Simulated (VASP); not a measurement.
Write the native input for VASP 6.6.1 that does the following.

```
Task                   : single point
Functional             : PBE
Potentials or basis    : VASP PAW PBE potentials, release 64 (Al, B, P)
Cutoff                 : 500 eV
k mesh                 : 4 × 4 × 2
Occupations            : gaussian, width 0.2 eV
Spin                   : no spin polarisation
Dipole correction      : no
Further INCAR settings : ALGO = Normal; EDIFF = 1e-06; NBANDS = 26
```

The structure of AlB3P4 lies in POSCAR:

```
AlB3P4
1.0
    4.1756345674      0.0000000000      0.0000000000
    0.0000000000      4.1756345674      0.0000000000
    0.0000000000      0.0000000000      5.3045154202
Al B P
1 3 4
Direct
    0.0000000000      0.0000000000      0.0000000000
    0.0000000000      0.0000000000      0.5000000000
    0.5000000000      0.5000000000      0.8305802820
    0.5000000000      0.5000000000      0.1694197180
    0.5000000000      0.0000000000      0.7153037176
    0.0000000000      0.5000000000      0.7153037176
    0.5000000000      0.0000000000      0.2846962824
    0.0000000000      0.5000000000      0.2846962824
```

The cell was generated, and may not be a known phase.

One way to write it, as run:

INCAR

```
SYSTEM = AlB3P4
ALGO = Normal
EDIFF = 1E-6
ENCUT = 500
GGA = PE
GGA_COMPAT = .FALSE.
ISIF = 2
ISMEAR = 0
LASPH = .TRUE.
LCHARG = .FALSE.
LREAL = .FALSE.
LWAVE = .FALSE.
NBANDS = 26
NELM = 120
PREC = Accurate
SIGMA = 0.2
```

KPOINTS

```
k-points
0
G
  4 4 2
  0 0 0
```

Potentials or basis: VASP PAW PBE potentials, release 64 (Al, B, P).

Launch:

```sh
$ cat potpaw_PBE.64/Al/POTCAR potpaw_PBE.64/B/POTCAR potpaw_PBE.64/P/POTCAR > POTCAR
$ mpirun -np 1 vasp_std > vasp.out
```

It gave:

* Pressure: -0.3 GPa
* Largest force: 0.019 eV/Å
* Band gap on the k mesh: zero (bands 16 and 17 overlap by 3.66 eV)

Caveat: the k points lie up to 0.59 Å⁻¹ apart, too coarse for converged energies and pressures of a metal.

Wall time 45 s on 1 thread of AMD EPYC 7571, with other jobs on the host, peak memory 0.15 GiB.
